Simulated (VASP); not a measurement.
# Al16BN14 (a cell with a defect) in VASP: single point with PBE

Aim: the single point of Al16BN14 (a cell with a defect) with PBE.

Everything below comes from runs of VASP 6.6.1. Logs are shortened: lines on timing, memory, paths and dates and some standing lists are left out, and cuts for length are marked.

**1. The cell of the first run**

The cell holds a defect, 31 atoms: a = 6.260 Å, b = 6.260 Å, c = 10.035 Å, α = 90.00°, β = 90.00°, γ = 120.00°.

**2. Single point, PBE**

INCAR reads:

```
SYSTEM = Al16BN14
PREC = Accurate ; ENCUT = 520
EDIFF = 1E-6 ; ISMEAR = -1
SIGMA = 0.01 ; LREAL = Auto
LASPH = .True. ; NELM = 120
ALGO = Normal ; ISIF = 2
LWAVE = .False. ; LCHARG = .False.
GGA = PE ; NBANDS = 82
NELECT = 120.0 ; GGA_COMPAT = .False.
```

KPOINTS reads:

```
Automatic mesh
0
Gamma
  1 1 1
  0 0 0
```

POSCAR reads:

```
Al16BN14
1.0
    6.2595139128      0.0000000578      0.0000000000
   -3.1297570064      5.4208980350      0.0000000000
    0.0000000000      0.0000000000     10.0348065929
Al N B
16 14 1
Direct
    0.3346029017      0.1691854909      0.2496929012
    0.1614953014      0.3387941259      0.5011354564
    0.3326395205      0.1713770671      0.7518321081
    0.1625003326      0.3301034023      1.0014254927
    0.3392338246      0.6596551988      0.2543410021
    0.1858751974      0.8648190368      0.5036466493
    0.3312275649      0.6668236924      0.7537054961
    0.1715657057      0.8328757286      0.9979942991
    0.8276510614      0.1563929135      0.2540646588
    0.6514708992      0.3327812414      0.4993472973
    0.8352338587      0.1705653111      0.7515016463
    0.6596399092      0.3182679367      0.9958625618
    0.8425099107      0.6408261231      0.2213525032
    0.6610158916      0.8411187096      0.5152616234
    0.8365409265      0.6693255964      0.7506818966
    0.6674225678      0.8308527780      0.9989876640
    0.3319958922      0.1815211429      0.4354154170
    0.1611740253      0.3272502516      0.1913519395
    0.3264689178      0.1641446816      0.9414367162
    0.1681122316      0.3358452104      0.6907437992
    0.3304159930      0.6773187405      0.4420757791
    0.3327440376      0.6644832596      0.9437173912
    0.1726964599      0.8385212762      0.6932543927
    0.8252026235      0.1704088467      0.4430641731
    0.6535379636      0.3046534449      0.1818109553
    0.8323527473      0.1628683765      0.9400349273
    0.6678884661      0.3354440467      0.6913131616
    0.6717700476      0.8230243432      0.1923594244
    0.8326766453      0.6603007633      0.9465811288
    0.6660011314      0.8341313367      0.7002364302
    0.8468669332      0.6858839837      0.4204581091
```

Potentials or basis: VASP PAW PBE potentials, release 64 (Al, N, B).

Launch:

```console
$ cat potpaw_PBE.64/Al/POTCAR potpaw_PBE.64/N/POTCAR potpaw_PBE.64/B/POTCAR > POTCAR
$ mpirun -np 1 vasp_gam > vasp.out
```

OUTCAR:

```text
SYSTEM = Al16BN14
   PREC = Accurate
   ENCUT = 520
   EDIFF = 1E-6
   ISMEAR = -1
   LREAL = Auto
   LASPH = .True.
   NELM = 120
   ISIF = 2
   GGA = PE
   NELECT = 120.0

 ion  position               nearest neighbor table
   1  0.335  0.169  0.250-  25 1.86  17 1.87  18 1.89   6 3.04  10 3.04   5 3.06   4 3.08  13 3.09
                            12 3.10   8 3.12   9 3.13   2 3.13   9 3.13   5 3.20  13 3.21
   2  0.161  0.339  0.501-  17 1.90  20 1.90  24 1.91  21 1.93   5 3.03   6 3.05   9 3.07  11 3.07
                            10 3.09   7 3.10   3 3.11  14 3.13   1 3.13  14 3.14  10 3.17   6 3.22
   3  0.333  0.171  0.752-  20 1.89  23 1.90  19 1.90  27 1.92   6 2.99  12 3.02  10 3.07   4 3.07
                             8 3.08   7 3.11  11 3.11   2 3.11  15 3.12  15 3.14  11 3.15   7 3.15
   4  0.163  0.330  0.001-  19 1.89  26 1.89  22 1.90  18 1.91  11 3.07   3 3.07   1 3.08   7 3.08
                             5 3.10  12 3.11  16 3.11   9 3.12   8 3.12   8 3.14  16 3.15  12 3.15
   5  0.339  0.660  0.254-  21 1.89  28 1.91  18 1.91   2 3.03   1 3.06  13 3.07   9 3.08   4 3.10
                            16 3.12  14 3.15   8 3.17   6 3.17   9 3.18   1 3.20  13 3.23
   6  0.186  0.865  0.504-  17 1.85  21 1.91  23 1.91  31 2.02  10 2.92   3 2.99   1 3.04   2 3.05
                            14 3.05  15 3.12   7 3.13   5 3.17  14 3.22   2 3.22  10 3.34
   7  0.331  0.667  0.754-  23 1.89  30 1.89  20 1.90  22 1.91  14 2.99   8 3.02  16 3.06   4 3.08
                             2 3.10  15 3.10  11 3.11   3 3.11   6 3.13   3 3.15  11 3.15  15 3.16
   8  0.172  0.833  0.998-  22 1.87  19 1.88  29 1.91  13 2.87   7 3.02  12 3.05  15 3.08   3 3.08
                            16 3.11   1 3.12   4 3.12   4 3.14  16 3.15   5 3.17  12 3.21
   9  0.828  0.156  0.254-  25 1.89  24 1.90  28 1.91  18 1.91  13 3.00   2 3.07   5 3.08  16 3.11
                            10 3.12   4 3.12   1 3.13  14 3.13   1 3.13  12 3.15   5 3.18  13 3.29
  10  0.651  0.333  0.499-  17 1.85  24 1.91  27 1.93  31 2.07   6 2.92   1 3.04   3 3.07   2 3.09
                            14 3.11  15 3.11   9 3.12  11 3.15  14 3.16   2 3.17  13 3.26   6 3.34
  11  0.835  0.171  0.752-  26 1.89  30 1.89  27 1.90  20 1.90  14 2.97  12 3.02   4 3.07   2 3.07
                            16 3.09   7 3.11   3 3.11  15 3.12  15 3.14   3 3.15  10 3.15   7 3.15
  12  0.660  0.318  0.996-  26 1.87  25 1.87  19 1.89  29 1.92  13 2.86  11 3.02   3 3.02   8 3.05
                            16 3.08   1 3.10  15 3.11   4 3.11   9 3.15   4 3.15  16 3.18   8 3.21
  13  0.843  0.641  0.221-  25 1.87  28 1.94  31 2.02  12 2.86   8 2.87  16 2.98   9 3.00   5 3.07
                             1 3.09   1 3.21   5 3.23  10 3.26   9 3.29
  14  0.661  0.841  0.515-  30 1.86  24 1.93  21 1.94  31 2.08  11 2.97   7 2.99  15 3.02   6 3.05
                            10 3.11   2 3.13   9 3.13   2 3.14   5 3.15  10 3.16   6 3.22
  15  0.837  0.669  0.751-  30 1.89  27 1.91  23 1.91  29 1.97  14 3.02  16 3.07   8 3.08   7 3.10
                            12 3.11  10 3.11  11 3.12   6 3.12   3 3.12   3 3.14  11 3.14   7 3.16
  16  0.667  0.831  0.999-  26 1.89  29 1.89  22 1.90  28 1.94  13 2.98   7 3.06  15 3.07  12 3.08
                            11 3.09   9 3.11   8 3.11   4 3.11   5 3.12   4 3.15   8 3.15  12 3.18
  17  0.332  0.182  0.435-  10 1.85   6 1.85   1 1.87   2 1.90
  18  0.161  0.327  0.191-   1 1.89   4 1.91   5 1.91   9 1.91
  19  0.326  0.164  0.941-   8 1.88   4 1.89  12 1.89   3 1.90
  20  0.168  0.336  0.691-   3 1.89   7 1.90   2 1.90  11 1.90
  21  0.330  0.677  0.442-   5 1.89   6 1.91   2 1.93  14 1.94
  22  0.333  0.664  0.944-   8 1.87  16 1.90   4 1.90   7 1.91
  23  0.173  0.839  0.693-   7 1.89   3 1.90   6 1.91  15 1.91
  24  0.825  0.170  0.443-   9 1.90  10 1.91   2 1.91  14 1.93
  25  0.654  0.305  0.182-   1 1.86  12 1.87  13 1.87   9 1.89
  26  0.832  0.163  0.940-  12 1.87  11 1.89   4 1.89  16 1.89
  27  0.668  0.335  0.691-  11 1.90  15 1.91   3 1.92  10 1.93
  28  0.672  0.823  0.192-   5 1.91   9 1.91  13 1.94  16 1.94
  29  0.833  0.660  0.947-  16 1.89   8 1.91  12 1.92  15 1.97
  30  0.666  0.834  0.700-  14 1.86  15 1.89   7 1.89  11 1.89
  31  0.847  0.686  0.420-  13 2.02   6 2.02  10 2.07  14 2.08

  LATTYP: Found a hexagonal cell.
 ALAT       =     6.2595139128
 C/A-ratio  =     1.6031287306

  Lattice vectors:

 A1 = (   6.2595139128,   0.0000000578,   0.0000000000)
 A2 = (  -3.1297570064,   5.4208980350,   0.0000000000)
 A3 = (   0.0000000000,   0.0000000000,  10.0348065929)

Analysis of symmetry for initial positions (statically):
=====================================================================
 Subroutine PRICEL returns:
 Original cell was already a primitive cell.

 Routine SETGRP: Setting up the symmetry group for a
 hexagonal supercell.

 Subroutine GETGRP returns: Found  1 space group operations
 (whereof  1 operations were pure point group operations)
 out of a pool of 24 trial point group operations.

The static configuration has the point symmetry C_1 .

Analysis of symmetry for dynamics (positions and initial velocities):
=====================================================================
 Subroutine PRICEL returns:
 Original cell was already a primitive cell.

 Routine SETGRP: Setting up the symmetry group for a
 hexagonal supercell.

[... 105 lines left out ...]

  Length of vectors
     0.184471279  0.184471279  0.099653141

  Shift w.r.t. Gamma in fractional coordinates (k-lattice)
     0.000000000  0.000000000  0.000000000

 Subroutine IBZKPT returns following result:
 ===========================================

 Found      1 irreducible k-points:

 Following reciprocal coordinates:
            Coordinates               Weight
  0.000000  0.000000  0.000000      1.000000
   k-points           NKPTS =      1   k-points in BZ     NKDIM =      1   number of bands    NBANDS=     82
   number of dos      NEDOS =    301   number of ions     NIONS =     31
   total plane-waves  NPLWV = 184320
   dimension x,y,z NGX =    48 NGY =   48 NGZ =   80
   dimension x,y,z NGXF=    96 NGYF=   96 NGZF=  160
   ions per type =              16  14   1
   NGX,Y,Z   is equivalent  to a cutoff of  12.75, 12.75, 13.25 a.u.
   NGXF,Y,Z  is equivalent  to a cutoff of  25.50, 25.50, 26.51 a.u.
 SYSTEM =  Al16BN14
   PREC   = accura    normal or accurate (medium, high low for compatibility)
   ISTART =      0    job   : 0-new  1-cont  2-samecut
   ICHARG =      2    charge: 1-file 2-atom 10-const
   ISPIN  =      1    spin polarized calculation?
   LNONCOLLINEAR =      F non collinear calculations
   LSORBIT =      F    spin-orbit coupling
   LASPH  =      T    aspherical Exc in radial PAW
   ENCUT  =  520.0 eV  38.22 Ry    6.18 a.u.  11.64 11.64 18.66*2*pi/ulx,y,z
   NELM   =    120;   NELMIN=  2; NELMDL= -5     # of ELM steps
   EDIFF  = 0.1E-05   stopping-criterion for ELM
   LREAL  =      T    real-space projection
   EDIFFG = 0.1E-04   stopping-criterion for IOM
   NSW    =      0    number of steps for IOM
   IBRION =     -1    ionic relax: 0-MD 1-quasi-New 2-CG
   NFREE  =      0    steps in history (QN), initial steepest desc. (CG)
   ISIF   =      2    stress and relaxation
   ISYM   =      2    0-nonsym 1-usesym 2-fastsym
   POTIM  = 0.5000    time-step for ionic-motion
   TEBEG  =    0.0;   TEEND  =   0.0 temperature during run
   PSTRESS=    0.0 pullay stress
   NELECT =     120.0000    total number of electrons
   NUPDOWN=      -1.0000    fix difference up-down
   EMIN   =  10.00;   EMAX   =-10.00  energy-range for DOS
   EFERMI =   0.00;   METHOD = LEGACY
   ISMEAR =    -1;   SIGMA  =   0.01  broadening in eV -4-tet -1-fermi 0-gaus
   EFERMI_NEDOS =   21; number of points for ismear=-14 and -15
   IALGO  =     38    algorithm
   IMIX   =      4    mixing-type and parameters
     AMIX     =   0.40;   BMIX     =  1.00
     AMIX_MAG =   1.60;   BMIX_MAG =  1.00
  volume/ion in A,a.u.               =      10.98        74.12
  Fermi-wavevector in a.u.,A,eV,Ry     =   1.156365  2.185213 18.193440  1.337180
  Thomas-Fermi vector in A             =   2.292986
   LORBIT       =      0    0 simple, 1 ext, 2 COOP (PROOUT), +10 PAW based schemes
   GGA     = PE    functional components
   LHFCALC =     F    Hartree Fock is set to
   AEXX    =    0.0000 exact exchange contribution
   IVDW    =     0    specifies the selected vdW correction
   LEPSILON=     F    determine dielectric tensor
   LRPA    =     F    only Hartree local field effects (RPA)
 non-spin polarized calculation
  energy-cutoff  :      520.00
  volume of cell :      340.50
 maximum number of plane-waves:      4582
 NGX is ok and might be reduce to    48

 number of electron     119.9999999 magnetization

 Free energy of the ion-electron system (eV)
  ---------------------------------------------------
  ext. energy  EPLUGINS =         0.00000000
  ---------------------------------------------------
  free energy    TOTEN  =      -217.50558610 eV

  energy without entropy =     -217.49707525  energy(sigma->0) =     -217.50133067

 E-fermi :   7.8674     XC(G=0): -10.6629

 val. band max:        7.8389138516   @ k =   0.0000   0.0000   0.0000
 cond. band min:       7.8958194207   @ k =   0.0000   0.0000   0.0000
 fundamental gap:      0.0569055691
 Fermi energy:         7.8673666361

 k-point     1 :       0.0000    0.0000    0.0000
  band No.  band energies     occupation
      1      -9.0183      2.00000
      2      -8.2099      2.00000
      3      -8.1939      2.00000
      4      -7.3638      2.00000
      5      -7.2605      2.00000
      6      -7.1463      2.00000
[... 64 lines left out ...]
     71      11.5777      0.00000
     72      11.6241      0.00000
 [bands above 72 left out]

------------------------ aborting loop because EDIFF is reached ----------------------------------------

  FORCE on cell =-STRESS in cart. coord.  units (eV):
  Direction    XX          YY          ZZ          XY          YZ          ZX
  --------------------------------------------------------------------------------------
  -------------------------------------------------------------------------------------
  Total        1.3775047      4.8955514    -11.2345855      4.9984248      3.1943590     -2.2247178
  in kB        6.4816088     23.0351656    -52.8623882     23.5192187     15.0305005    -10.4680227
  external PRESSURE =      -7.7818713 kB  Pullay stress =       0.0000000 kB

 VOLUME and BASIS-vectors are now :
 -----------------------------------------------------------------------------
  energy-cutoff  :      520.00
  volume of cell :      340.50
      direct lattice vectors                 reciprocal lattice vectors
     6.259513913  0.000000058  0.000000000     0.159756813  0.092235641  0.000000000
    -3.129757006  5.420898035  0.000000000    -0.000000002  0.184471279  0.000000000
     0.000000000  0.000000000 10.034806593     0.000000000  0.000000000  0.099653141

 POSITION                                       TOTAL-FORCE (eV/Angst)
 -----------------------------------------------------------------------------------
      1.56494      0.91714      2.50562        -0.320733      0.217144     -0.004469
     -0.04946      1.83657      5.02880        -0.005633      0.200742     -0.188648
      1.54579      0.92902      7.54449         0.317662     -0.139454     -0.328838
     -0.01597      1.78946      0.01430        -0.139622      0.044101     -0.598474
      0.05888      3.57592      2.55226         0.537860     -0.196706     -0.291977
     -1.54319      4.68810      5.05400        -0.209918     -0.046578     -0.004824
[... 23 lines left out ...]
      1.55821      4.52174      7.02674        -0.212565      0.020526      0.413889
      3.15433      3.71811      4.21922         0.764794     -0.408120     -0.466561
 -----------------------------------------------------------------------------------
    total drift:                               -0.004381     -0.006020      0.015433

  FREE ENERGIE OF THE ION-ELECTRON SYSTEM (eV)
  ---------------------------------------------------
  free  energy   TOTEN  =      -217.5055861027 eV

  energy  without entropy=     -217.4970752468  energy(sigma->0) =     -217.50133067
```

Wall time 81 s (1 thread of Intel Xeon 8481C, shared host); peak memory 0.41 GiB.

What came out:

* Free energy: -217.5056 eV
* Largest force: 1.231 eV/Å

Forces in eV/Å, atoms in the order of the input:
```
Al  -0.321  0.217 -0.004
Al  -0.006  0.201 -0.189
Al   0.318 -0.139 -0.329
Al  -0.140  0.044 -0.598
Al   0.538 -0.197 -0.292
Al  -0.210 -0.047 -0.005
Al   0.074  0.097 -0.361
Al  -0.359 -0.123 -0.916
Al   0.271 -0.419 -0.820
Al  -0.324  0.052  0.228
Al  -0.062 -0.059 -0.237
Al  -0.005  0.267 -0.821
Al  -0.827  0.679  0.608
Al  -0.588  0.128  0.059
Al   0.128 -0.175 -0.403
Al  -0.047  0.064 -0.364
N    0.236 -0.034  0.898
N   -0.405  0.115  0.524
N    0.178 -0.122  0.400
N   -0.123  0.142  0.246
N    0.322 -0.398  0.577
N    0.019 -0.006  0.486
N   -0.086  0.193  0.530
N    0.414 -0.101  0.386
N    0.635 -0.479 -0.022
N    0.204 -0.058  0.279
N   -0.347  0.046  0.391
N   -0.268  0.536 -0.441
N    0.227 -0.036  0.242
N   -0.213  0.021  0.414
B    0.765 -0.408 -0.467
```

Levels at points of the mesh, in eV from the Fermi level:
| k point | band 56 | band 57 | band 58 | band 59 | band 60 | band 61 | band 62 | band 63 | band 64 | band 65 |
| --- | --- | --- | --- | --- | --- | --- | --- | --- | --- | --- |
| (0.00, 0.00, 0.00) | -2.25 | -2.12 | -2.10 | -0.94 | -0.03 | 0.03 | 1.88 | 2.43 | 2.50 | 2.72 |

Caveat: the k points lie up to 1.16 Å⁻¹ apart, too coarse for converged energies, forces and pressures; the cell carries a net charge on a neutralising background, which shifts energy and pressure; the cell is charged against a uniform background, so pressure and absolute levels hang on convention.
